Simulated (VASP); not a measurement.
# HBr (P1) in VASP: single point with B3LYP

Aim: the single point of HBr with B3LYP.

Program: VASP 6.6.1. These are calculated values, not measurements. Logs are shortened: lines on timing, memory, paths and dates and some standing lists are left out, and cuts for length are marked.

## 1. The cell of the first run

The typed cell holds 2 atoms: a = 3.354 Å, b = 4.373 Å, c = 4.573 Å, α = 81.92°, β = 68.49°, γ = 67.45°.

## 2. Single point, B3LYP

File POSCAR:

```
HBr
1.0
    3.3537760000      0.0000000000      0.0000000000
    1.6768880000      4.0388150000      0.0000000000
    1.6768880000      0.0000000000      4.2544000000
H Br
1 1
Direct
    0.9834730000      0.0012570000      0.0034710000
    0.4929580000      0.9972760000      0.0112540000
```

File INCAR.step1:

```
  ALGO = Normal
  EDIFF = 1E-5
  ENCUT = 400
  GGA = PE
  GGA_COMPAT = False
  ISIF = 2
  ISMEAR = 0
  LASPH = True
  LREAL = False
  LWAVE = True
  NBANDS = 11
  NELM = 120
  PREC = Accurate
  SIGMA = 0.01
```

File INCAR.step2:

```
  AEXX = 0.2
  AGGAC = 0.81
  AGGAX = 0.72
  ALDAC = 0.19
  ALGO = Normal
  EDIFF = 1E-6
  ENCUT = 400
  GGA = B3
  GGA_COMPAT = False
  ISIF = 2
  ISMEAR = 0
  ISTART = 1
  LASPH = True
  LCHARG = True
  LELF = True
  LHFCALC = True
  LREAL = False
  LVHAR = True
  LWAVE = False
  NBANDS = 11
  NELM = 120
  PREC = Accurate
  PRECFOCK = Normal
  SIGMA = 0.01
```

File KPOINTS:

```
k-points
0
Gamma
  4 3 3
```

Potentials or basis: VASP PAW PBE potentials, release 64 (H, Br).

The run is started by

```sh
$ cat potpaw_PBE.64/H/POTCAR potpaw_PBE.64/Br/POTCAR > POTCAR
$ cp INCAR.step1 INCAR
$ mpirun -np 1 vasp_std > vasp.out
$ cp INCAR.step2 INCAR
$ mpirun -np 1 vasp_std > vasp.out
```

OUTCAR:

```text
AEXX = 0.2
   EDIFF = 1E-6
   ENCUT = 400
   GGA = B3
   ISIF = 2
   ISMEAR = 0
   ISTART = 1
   LASPH = True
   LHFCALC = True
   LREAL = False
   NELM = 120
   PREC = Accurate
   PRECFOCK = Normal

 ion  position               nearest neighbor table
   1  0.983  0.001  0.003-   2 1.64   2 1.72
   2  0.493  0.997  0.011-   1 1.64   1 1.72

  LATTYP: Found a face centered orthorhombic cell.
 ALAT       =     3.3537760000
 B/A-ratio  =     2.4085180406
 C/A-ratio  =     2.5370805921

  Lattice vectors:

 A1 = (  -0.0000000000,   4.0388150000,   4.2544000000)
 A2 = (   1.6768880000,   0.0000000000,   4.2544000000)
 A3 = (   1.6768880000,   4.0388150000,   0.0000000000)

Analysis of symmetry for initial positions (statically):
=====================================================================
 Subroutine PRICEL returns:
 Original cell was already a primitive cell.

 Routine SETGRP: Setting up the symmetry group for a
 face centered orthorhombic supercell.

 Subroutine GETGRP returns: Found  1 space group operations
 (whereof  1 operations were pure point group operations)
 out of a pool of  8 trial point group operations.

The static configuration has the point symmetry C_1 .

Analysis of symmetry for dynamics (positions and initial velocities):
=====================================================================
 Subroutine PRICEL returns:
 Original cell was already a primitive cell.

 Routine SETGRP: Setting up the symmetry group for a
 face centered orthorhombic supercell.

 Subroutine GETGRP returns: Found  1 space group operations
 (whereof  1 operations were pure point group operations)
 out of a pool of  8 trial point group operations.

The dynamic configuration has the point symmetry C_1 .

 Subroutine INISYM returns: Found  1 space group operations
 (whereof  1 operations are pure point group operations),
 and found     1 'primitive' translations

----------------------------------------------------------------------------------------

                                     Primitive cell

  volume of cell :      57.6270

  direct lattice vectors                    reciprocal lattice vectors
     3.353776000  0.000000000  0.000000000     0.298171375 -0.123798688 -0.117525385
     1.676888000  4.038815000  0.000000000     0.000000000  0.247597377  0.000000000
     1.676888000  0.000000000  4.254400000     0.000000000  0.000000000  0.235050771

  length of vectors
     3.353776000  4.373097297  4.572950112     0.343576047  0.247597377  0.235050771

  position of ions in fractional coordinates (direct lattice)
     0.983473000  0.001257000  0.003471000
     0.492958000  0.997276000  0.011254000

  ion indices of the primitive-cell ions
   primitive index   ion index
                 1           1
                 2           2

----------------------------------------------------------------------------------------

 KPOINTS: k-points

Automatic generation of k-mesh.
 Grid dimensions read from file:
 generate k-points for:    4    3    3

 Generating k-lattice:

  Cartesian coordinates                     Fractional coordinates (reciprocal lattice)
     0.074542844 -0.030949672 -0.029381346     0.250000000  0.000000000  0.000000000
     0.000000000  0.082532459  0.000000000     0.000000000  0.333333333  0.000000000
     0.000000000  0.000000000  0.078350257     0.000000000  0.000000000  0.333333333

  Length of vectors
     0.085894012  0.082532459  0.078350257

  Shift w.r.t. Gamma in fractional coordinates (k-lattice)
     0.000000000  0.000000000  0.000000000

 -----------------------------------------------------------------------------
|                                                                             |
|           W    W    AA    RRRRR   N    N  II  N    N   GGGG   !!!           |
|           W    W   A  A   R    R  NN   N  II  NN   N  G    G  !!!           |
|           W    W  A    A  R    R  N N  N  II  N N  N  G       !!!           |
|           W WW W  AAAAAA  RRRRR   N  N N  II  N  N N  G  GGG   !            |
|           WW  WW  A    A  R   R   N   NN  II  N   NN  G    G                |
|           W    W  A    A  R    R  N    N  II  N    N   GGGG   !!!           |
|                                                                             |
|     Your reciprocal lattice and k-lattice belong to different lattice       |
|     classes:                                                                |
|                                                                             |
|        The reciprocal lattice is body-centered orthorhombic,                |
|        whereas your k-lattice is triclinic.                                 |
|                                                                             |
|     Results are often still useful ...                                      |
|                                                                             |
 -----------------------------------------------------------------------------

 WARNING: IBZKPT: internal override: KBLOWUP is changed to .FALSE.
      ... skipping the blow-up phase ...

 Subroutine IBZKPT returns following result:
 ===========================================

 Found     19 irreducible k-points:

 Following reciprocal coordinates:
            Coordinates               Weight
  0.000000  0.000000  0.000000      1.000000
  0.250000  0.000000  0.000000      2.000000
  0.500000  0.000000  0.000000      1.000000
  0.000000  0.333333  0.000000      2.000000
  0.250000  0.333333  0.000000      2.000000
  0.500000  0.333333  0.000000      2.000000
[... 11 lines left out ...]
  0.500000 -0.333333  0.333333      2.000000
 -0.250000 -0.333333  0.333333      2.000000
   k-points           NKPTS =     19   k-points in BZ     NKDIM =     36   number of bands    NBANDS=     11
   number of dos      NEDOS =    301   number of ions     NIONS =      2
   total plane-waves  NPLWV =  21600
   dimension x,y,z NGX =    24 NGY =   30 NGZ =   30
   dimension x,y,z NGXF=    48 NGYF=   60 NGZF=   60
   ions per type =               1   1
   NGX,Y,Z   is equivalent  to a cutoff of  11.90, 11.40, 10.91 a.u.
   NGXF,Y,Z  is equivalent  to a cutoff of  23.79, 22.81, 21.81 a.u.
 SYSTEM =  unknown system
   PREC   = accura    normal or accurate (medium, high low for compatibility)
   ISTART =      1    job   : 0-new  1-cont  2-samecut
   ICHARG =      0    charge: 1-file 2-atom 10-const
   ISPIN  =      1    spin polarized calculation?
   LNONCOLLINEAR =      F non collinear calculations
   LSORBIT =      F    spin-orbit coupling
   LASPH  =      T    aspherical Exc in radial PAW
   ENCUT  =  400.0 eV  29.40 Ry    5.42 a.u.   5.47  7.13  7.46*2*pi/ulx,y,z
   NELM   =    120;   NELMIN=  2; NELMDL=  0     # of ELM steps
   EDIFF  = 0.1E-05   stopping-criterion for ELM
   LREAL  =      F    real-space projection
   EDIFFG = 0.1E-04   stopping-criterion for IOM
   NSW    =      0    number of steps for IOM
   IBRION =     -1    ionic relax: 0-MD 1-quasi-New 2-CG
   NFREE  =      0    steps in history (QN), initial steepest desc. (CG)
   ISIF   =      2    stress and relaxation
   ISYM   =      3    0-nonsym 1-usesym 2-fastsym
   POTIM  = 0.5000    time-step for ionic-motion
   TEBEG  =    0.0;   TEEND  =   0.0 temperature during run
   PSTRESS=    0.0 pullay stress
   NELECT =       8.0000    total number of electrons
   NUPDOWN=      -1.0000    fix difference up-down
   EMIN   =  10.00;   EMAX   =-10.00  energy-range for DOS
   EFERMI =   0.00;   METHOD = LEGACY
   ISMEAR =     0;   SIGMA  =   0.01  broadening in eV -4-tet -1-fermi 0-gaus
   EFERMI_NEDOS =   21; number of points for ismear=-14 and -15
   IALGO  =     38    algorithm
   IMIX   =      1    mixing-type and parameters
     AMIX     =   0.40;   BMIX     =  1.00
     AMIX_MAG =   1.60;   BMIX_MAG =  1.00
  volume/ion in A,a.u.               =      28.81       194.44
  Fermi-wavevector in a.u.,A,eV,Ry     =   0.847675  1.601874  9.776506  0.718553
  Thomas-Fermi vector in A             =   1.963218
   LORBIT       =      0    0 simple, 1 ext, 2 COOP (PROOUT), +10 PAW based schemes
   GGA     = B3    functional components
   LHFCALC =     T    Hartree Fock is set to
   PRECFOCK=normal    Normal, Fast or Accurate (Low or Medium for compatibility)
   ENCUT4O =  -1.0   cutoff for four orbital integrals eV
   NKREDX  =     1    reduce k-point grid by
   NKREDY  =     1    reduce k-point grid by
   NKREDZ  =     1    reduce k-point grid by
   AEXX    =    0.2000 exact exchange contribution
   HFSCREEN=    0.0000 screening length (either q_TF or 0.3 A-1)
   HFSCREENC=   0.0000 screening length for correlation (either q_TF or 0.3 A-1)
   ENCUTFOCK=  -1.0 apply spherical cutoff to Coloumb kernel
   IVDW    =     0    specifies the selected vdW correction
   LEPSILON=     F    determine dielectric tensor
   LRPA    =     F    only Hartree local field effects (RPA)
 non-spin polarized calculation
 Gauss-broadening in eV      SIGMA  =   0.01
  energy-cutoff  :      400.00
  volume of cell :       57.63
 maximum number of plane-waves:      1061
 NGX is ok and might be reduce to    24
  NGX = 18; NGY = 24; NGZ = 24

 number of electron       7.9999999 magnetization

 Free energy of the ion-electron system (eV)
  ---------------------------------------------------
  ext. energy  EPLUGINS =         0.00000000
  ---------------------------------------------------
  free energy    TOTEN  =        -5.80303627 eV

  energy without entropy =       -5.80303627  energy(sigma->0) =       -5.80303627

 E-fermi :  -4.3477     XC(G=0):  -5.0683

 val. band max:       -4.4135817676   @ k =   0.5000   0.0000   0.0000
 cond. band min:      -1.3036837938   @ k =   0.0000  -0.3333   0.3333
 fundamental gap:      3.1098979738
 Fermi energy:        -4.3477173299

 k-point     1 :       0.0000    0.0000    0.0000
  band No.  band energies     occupation
      1     -19.3418      2.00000
      2      -4.8735      2.00000
      3      -4.6876      2.00000
      4      -4.4341      2.00000
      5      -1.1860      0.00000
      6       3.0192      0.00000
      7       6.6387      0.00000
      8      11.7652      0.00000
      9      12.0134      0.00000
     10      12.1781      0.00000
     11      12.6679      0.00000

 k-point     2 :       0.2500    0.0000    0.0000
  band No.  band energies     occupation
      1     -18.7469      2.00000
      2      -9.0583      2.00000
      3      -4.6790      2.00000
      4      -4.5813      2.00000
      5       4.1387      0.00000
      6       5.1529      0.00000
      7       7.0969      0.00000
      8       8.1157      0.00000
      9       8.9403      0.00000
     10      10.7839      0.00000
     11      12.6778      0.00000

 k-point     3 :       0.5000    0.0000    0.0000
  band No.  band energies     occupation
      1     -17.9121      2.00000
      2     -11.6366      2.00000
      3      -4.4571      2.00000
      4      -4.4136      2.00000
      5       4.9263      0.00000
      6       5.7720      0.00000
      7       8.3997      0.00000
      8      10.1061      0.00000
      9      10.9112      0.00000
     10      10.9235      0.00000
     11      11.9763      0.00000
[... 197 lines left out ...]
 k-point    18 :       0.5000   -0.3333    0.3333
  band No.  band energies     occupation
      1     -17.9114      2.00000
      2     -11.6334      2.00000
      3      -4.4700      2.00000
      4      -4.4573      2.00000
      5       5.4341      0.00000
      6       5.6959      0.00000
      7       8.4474      0.00000
      8       9.3399      0.00000
      9      10.6444      0.00000
     10      10.9319      0.00000
     11      11.7741      0.00000

 k-point    19 :      -0.2500   -0.3333    0.3333
  band No.  band energies     occupation
      1     -18.6938      2.00000
      2      -9.1092      2.00000
      3      -5.2089      2.00000
      4      -4.7189      2.00000
      5       4.8615      0.00000
      6       5.9654      0.00000
      7       6.6722      0.00000
      8       8.5926      0.00000
      9       9.1082      0.00000
     10      12.1658      0.00000
     11      12.3764      0.00000

------------------------ aborting loop because EDIFF is reached ----------------------------------------

  FORCE on cell =-STRESS in cart. coord.  units (eV):
  Direction    XX          YY          ZZ          XY          YZ          ZX
  --------------------------------------------------------------------------------------
  -------------------------------------------------------------------------------------
  Total        0.6259797      0.0415597     -0.0159482     -0.0164861     -0.0024447      0.0560410
  in kB       17.4038167      1.1554638     -0.4434001     -0.4583541     -0.0679682      1.5580816
  external PRESSURE =       6.0386268 kB  Pullay stress =       0.0000000 kB

 VOLUME and BASIS-vectors are now :
 -----------------------------------------------------------------------------
  energy-cutoff  :      400.00
  volume of cell :       57.63
      direct lattice vectors                 reciprocal lattice vectors
     3.353776000  0.000000000  0.000000000     0.298171375 -0.123798688 -0.117525385
     1.676888000  4.038815000  0.000000000     0.000000000  0.247597377  0.000000000
     1.676888000  0.000000000  4.254400000     0.000000000  0.000000000  0.235050771

 POSITION                                       TOTAL-FORCE (eV/Angst)
 -----------------------------------------------------------------------------------
      3.30628      0.00508      0.01477        -1.545788      0.075643     -0.153951
      3.34446      4.02781      0.04788         1.545788     -0.075643      0.153951
 -----------------------------------------------------------------------------------
    total drift:                                0.000119     -0.000169     -0.000205

  FREE ENERGIE OF THE ION-ELECTRON SYSTEM (eV)
  ---------------------------------------------------
  free  energy   TOTEN  =        -5.8030362706 eV

  energy  without entropy=       -5.8030362706  energy(sigma->0) =       -5.80303627
```

Run time: 3 min. Hardware: 1 thread of AMD EPYC (Zen 3), shared host; peak memory 0.13 GiB.

Results:

- Free energy: -5.8030 eV
- Pressure: 0.6 GPa
- Largest force: 1.555 eV/Å
- Band gap on the k mesh: 3.11 eV (least direct gap 3.22 eV)

Forces on the atoms (eV/Å):
```
H   -1.546  0.076 -0.154
Br   1.546 -0.076  0.154
```

Levels at points of the mesh, in eV from the valence-band top:
```tsv
k point	band 1	band 2	band 3	band 4	band 5	band 6	band 7	band 8
(0.00, 0.00, 0.00)	-14.93	-0.46	-0.27	-0.02	3.23	7.43	11.05	16.18
(0.50, 0.00, 0.00)	-13.50	-7.22	-0.04	0.00	9.34	10.19	12.81	14.52
```

Caveat: the k points lie up to 0.54 Å⁻¹ apart; the PAW data sets were made with another functional, which shifts forces and pressure a little. A k mesh can miss the band edges.
